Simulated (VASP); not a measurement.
# Hf7SiO15 (a cell with a defect) in VASP: single point with PBE

Aim: the single point of Hf7SiO15 (a cell with a defect) with PBE.

Program: VASP 6.6.1. These are calculated values, not measurements. Logs are shortened: lines on timing, memory, paths and dates and some standing lists are left out, and cuts for length are marked.

### Step 1. The cell of the first run

The cell holds a defect, 23 atoms: a = 7.328 Å, b = 7.328 Å, c = 7.328 Å, α = 121.07°, β = 121.07°, γ = 88.16°.

### Step 2. Single point, PBE

INCAR reads:

```
SYSTEM = Hf7SiO15
PREC = Accurate
ENCUT = 520
EDIFF = 1E-6
ISMEAR = -1
SIGMA = 0.01
LREAL = .FALSE.
LASPH = .TRUE.
NELM = 120
ALGO = Normal
ISIF = 2
LWAVE = .FALSE.
LCHARG = .TRUE.
GGA = PE
LELF = .TRUE.
LVHAR = .TRUE.
NELECT = 162.0
NBANDS = 99
GGA_COMPAT = .FALSE.
```

KPOINTS reads:

```
regular mesh
0
G
  1 1 1
  0 0 0
```

POSCAR reads:

```
Hf7SiO15
1.0
   -3.6047748000      3.6047748000      5.2647067900
    3.6047748000     -3.6047748000      5.2647067900
    3.6047748000      3.6047748000     -5.2647067900
Hf Si O
7 1 15
Direct
   -0.0047855196     -0.0222085665      0.4822496175
    0.0220245444      0.4880076886     -0.0348043532
    0.4874977105     -0.0029108691      0.0092467926
   -0.0035453374     -0.0241185317     -0.0253510344
    0.0089747471      0.4809559918      0.4829955211
    0.5006666815     -0.0242298483      0.4788498002
    0.4974615788      0.4809395197     -0.0284598965
    0.4635273077      0.5566215362      0.5926877569
    0.1121829920      0.3229644259      0.7101306764
    0.0983262333      0.8483906871      0.2494038205
    0.5986678323      0.8026896742      0.7035314901
    0.4491931799      0.1522361391      0.8040347687
    0.3742699518      0.6342394123      0.1944083984
    0.8474550678      0.1523590215      0.2023616535
    0.9391883366      0.6342749705      0.7593217376
    0.2044205131      0.4354925322      0.3184451372
    0.1397667274      0.9252340491      0.7597778243
    0.6167324064      0.4356112566      0.7307966296
    0.6650505650      0.9252184294      0.2850396646
    0.3495498896      0.0754936596      0.2255057821
    0.3622233217      0.6464075883      0.7837487554
    0.8525993446      0.1499376244      0.7968279086
    0.8170836364      0.5884469072      0.2708590980
```

Potentials or basis: VASP PAW PBE potentials, release 64 (Hf_pv, Si, O).

Run with:

```sh
> cat potpaw_PBE.64/Hf_pv/POTCAR potpaw_PBE.64/Si/POTCAR potpaw_PBE.64/O/POTCAR > POTCAR
> mpirun -np 1 vasp_gam > vasp.out
```

OUTCAR:

```text
SYSTEM = Hf7SiO15
   PREC = Accurate
   ENCUT = 520
   EDIFF = 1E-6
   ISMEAR = -1
   LREAL = .FALSE.
   LASPH = .TRUE.
   NELM = 120
   ISIF = 2
   GGA = PE
   NELECT = 162.0

 ion  position               nearest neighbor table
   1  0.995  0.978  0.482-  17 1.99  19 1.99  10 2.00   9 2.06  23 2.42  12 2.71  14 2.71  22 2.72
                             2 3.50   3 3.61   3 3.61   4 3.61   6 3.61   5 3.64   7 3.64   7 3.69
   2  0.022  0.488  0.965-   9 2.07  15 2.12  13 2.12  22 2.16  10 2.20  18 2.46  16 2.46   5 3.46
                             7 3.46   1 3.50   4 3.54   6 3.54   1 3.74   6 3.80   4 3.80   7 3.87
   3  0.487  0.997  0.009-  21 2.09  19 2.10  17 2.10  20 2.13  14 2.22  12 2.22  11 2.50   8 3.01
                             6 3.48   4 3.48   1 3.61   1 3.61   7 3.65   5 3.65   5 3.70   7 3.70
   4  0.996  0.976  0.975-  15 2.06  20 2.11  22 2.16  17 2.19  14 2.28  11 2.39  10 2.41  16 2.76
                             3 3.48   2 3.54   6 3.57   5 3.60   5 3.61   1 3.61   6 3.64   1 3.72
   5  0.009  0.481  0.483-  23 1.99  14 2.00  15 2.08  21 2.14  16 2.23   9 2.31  17 2.65   8 2.99
                             2 3.46   7 3.52   4 3.60   4 3.61   1 3.64   3 3.65   7 3.69   1 3.69
   6  0.501  0.976  0.479-  13 2.06  20 2.11  22 2.16  19 2.19  12 2.28  11 2.39  10 2.41  18 2.76
                             3 3.48   2 3.54   4 3.57   7 3.60   7 3.61   1 3.61   4 3.64   1 3.72
   7  0.497  0.481  0.972-  23 1.99  12 2.00  13 2.08  21 2.14  18 2.23   9 2.31  19 2.65   8 2.99
                             2 3.46   5 3.52   6 3.60   6 3.61   1 3.64   3 3.65   5 3.69   1 3.69
   8  0.464  0.557  0.593-  11 1.63  16 1.66  18 1.66  21 1.74   5 2.99   7 2.99   3 3.01
   9  0.112  0.323  0.710-   1 2.06   2 2.07   5 2.31   7 2.31
  10  0.098  0.848  0.249-   1 2.00   2 2.20   4 2.41   6 2.41
  11  0.599  0.803  0.704-   8 1.63   6 2.39   4 2.39   3 2.50
  12  0.449  0.152  0.804-   7 2.00   3 2.22   6 2.28   1 2.71
  13  0.374  0.634  0.194-   6 2.06   7 2.08   2 2.12
  14  0.847  0.152  0.202-   5 2.00   3 2.22   4 2.28   1 2.71
  15  0.939  0.634  0.759-   4 2.06   5 2.08   2 2.12
  16  0.204  0.435  0.318-   8 1.66   5 2.23   2 2.46   4 2.76
  17  0.140  0.925  0.760-   1 1.99   3 2.10   4 2.19   5 2.65
  18  0.617  0.436  0.731-   8 1.66   7 2.23   2 2.46   6 2.76
  19  0.665  0.925  0.285-   1 1.99   3 2.10   6 2.19   7 2.65
  20  0.350  0.075  0.226-   6 2.11   4 2.11   3 2.13
  21  0.362  0.646  0.784-   8 1.74   3 2.09   5 2.14   7 2.14
  22  0.853  0.150  0.797-   4 2.16   6 2.16   2 2.16   1 2.72
  23  0.817  0.588  0.271-   7 1.99   5 1.99   1 2.42

  LATTYP: Found a body centered tetragonal cell.
 ALAT       =     7.2095496000
 C/A-ratio  =     1.4604814675

  Lattice vectors:

 A1 = (  -3.6047748000,   3.6047748000,   5.2647067900)
 A2 = (   3.6047748000,  -3.6047748000,   5.2647067900)
 A3 = (   3.6047748000,   3.6047748000,  -5.2647067900)

Analysis of symmetry for initial positions (statically):
=====================================================================
 Subroutine PRICEL returns:
 Original cell was already a primitive cell.

 Routine SETGRP: Setting up the symmetry group for a
 body centered tetragonal supercell.
[... 154 lines left out ...]
   IALGO  =     38    algorithm
   IMIX   =      4    mixing-type and parameters
     AMIX     =   0.40;   BMIX     =  1.00
     AMIX_MAG =   1.60;   BMIX_MAG =  1.00
  volume/ion in A,a.u.               =      11.90        80.29
  Fermi-wavevector in a.u.,A,eV,Ry     =   1.374621  2.597657 25.709341  1.889583
  Thomas-Fermi vector in A             =   2.500031
   LORBIT       =      0    0 simple, 1 ext, 2 COOP (PROOUT), +10 PAW based schemes
   GGA     = PE    functional components
   LHFCALC =     F    Hartree Fock is set to
   AEXX    =    0.0000 exact exchange contribution
   IVDW    =     0    specifies the selected vdW correction
   LEPSILON=     F    determine dielectric tensor
   LRPA    =     F    only Hartree local field effects (RPA)
 non-spin polarized calculation
  energy-cutoff  :      520.00
  volume of cell :      273.65
 maximum number of plane-waves:      3684
 NGX is ok and might be reduce to    54
   NGX = 27   NGY = 27   NGZ = 27

 number of electron     161.9999996 magnetization

 Free energy of the ion-electron system (eV)
  ---------------------------------------------------
  ext. energy  EPLUGINS =         0.00000000
  ---------------------------------------------------
  free energy    TOTEN  =      -234.46624580 eV

  energy without entropy =     -234.46624580  energy(sigma->0) =     -234.46624580

 E-fermi :   3.2852     XC(G=0): -11.0489

 val. band max:        3.0087642433   @ k =   0.0000   0.0000   0.0000
 cond. band min:       6.6789319785   @ k =   0.0000   0.0000   0.0000
 fundamental gap:      3.6701677352
 Fermi energy:         3.2851791365

 k-point     1 :       0.0000    0.0000    0.0000
  band No.  band energies     occupation
      1     -26.8096      2.00000
      2     -26.6537      2.00000
      3     -26.5862      2.00000
      4     -26.5813      2.00000
      5     -26.5778      2.00000
      6     -26.5736      2.00000
[... 85 lines left out ...]
     92       8.6151      0.00000
     93       8.7258      0.00000
 [bands above 93 left out]

------------------------ aborting loop because EDIFF is reached ----------------------------------------

  FORCE on cell =-STRESS in cart. coord.  units (eV):
  Direction    XX          YY          ZZ          XY          YZ          ZX
  --------------------------------------------------------------------------------------
  -------------------------------------------------------------------------------------
  Total      -15.2279809    -16.4523100    -25.6968380      0.0018717     -0.0241790      2.2513928
  in kB      -89.1584375    -96.3267726   -150.4526400      0.0109584     -0.1415656     13.1816990
  external PRESSURE =    -111.9792834 kB  Pullay stress =       0.0000000 kB

 VOLUME and BASIS-vectors are now :
 -----------------------------------------------------------------------------
  energy-cutoff  :      520.00
  volume of cell :      273.65
      direct lattice vectors                 reciprocal lattice vectors
    -3.604774800  3.604774800  5.264706790     0.000000000  0.138704920  0.094972051
     3.604774800 -3.604774800  5.264706790     0.138704920  0.000000000  0.094972051
     3.604774800  3.604774800 -5.264706790     0.138704920  0.138704920  0.000000000

 POSITION                                       TOTAL-FORCE (eV/Angst)
 -----------------------------------------------------------------------------------
      1.67560      1.80121      7.84839         0.042818     -0.002053     -0.032212
      5.15908      1.79955     -2.39630        -0.066385      0.000106      0.162197
      1.87029     -1.80363      7.76723        -0.057212     -0.000240     -0.146218
      3.43923      3.58755      5.25253        -0.107939      0.018385      0.039494
      3.44248      0.03970      0.03651         0.024352      0.029306      0.016147
      3.43879      0.01350      5.25200        -0.105531     -0.016701      0.040242
[... 15 lines left out ...]
      0.33945      5.40532      1.08300        -0.014160     -0.000052     -0.011066
      0.15220      1.80057      5.97371        -0.022721      0.001084     -0.047565
 -----------------------------------------------------------------------------------
    total drift:                               -0.000004     -0.000032     -0.000587

  FREE ENERGIE OF THE ION-ELECTRON SYSTEM (eV)
  ---------------------------------------------------
  free  energy   TOTEN  =      -234.4662457951 eV

  energy  without entropy=     -234.4662457951  energy(sigma->0) =     -234.46624580
```

Run time: 82 s. Hardware: 1 thread of Intel Xeon (Emerald Rapids), shared host; peak memory 0.42 GiB.

What came out:

* Free energy: -234.4662 eV
* Largest force: 0.175 eV/Å

Forces on the atoms (eV/Å):
```
Hf   0.043 -0.002 -0.032
Hf  -0.066  0.000  0.162
Hf  -0.057  0.000 -0.146
Hf  -0.108  0.018  0.039
Hf   0.024  0.029  0.016
Hf  -0.106 -0.017  0.040
Hf   0.022 -0.032  0.017
Si  -0.025 -0.001 -0.008
O    0.019 -0.001 -0.040
O    0.007  0.000 -0.048
O    0.093 -0.001  0.145
O    0.046 -0.005  0.033
O    0.008 -0.068  0.046
O    0.046  0.006  0.032
O    0.008  0.071  0.047
O    0.025 -0.119 -0.095
O    0.018  0.009  0.036
O    0.024  0.119 -0.093
O    0.019 -0.008  0.038
O   -0.086  0.000 -0.050
O    0.083  0.001 -0.079
O   -0.014  0.000 -0.011
O   -0.023  0.001 -0.048
```

Caveat: the k points lie up to 1.06 Å⁻¹ apart, too coarse for converged energies, forces and pressures; the cell carries a net charge on a neutralising background, which shifts energy and pressure; the cell is charged against a uniform background, so pressure and absolute levels hang on convention; spin-orbit coupling is left out, which moves the levels of the heavy elements.
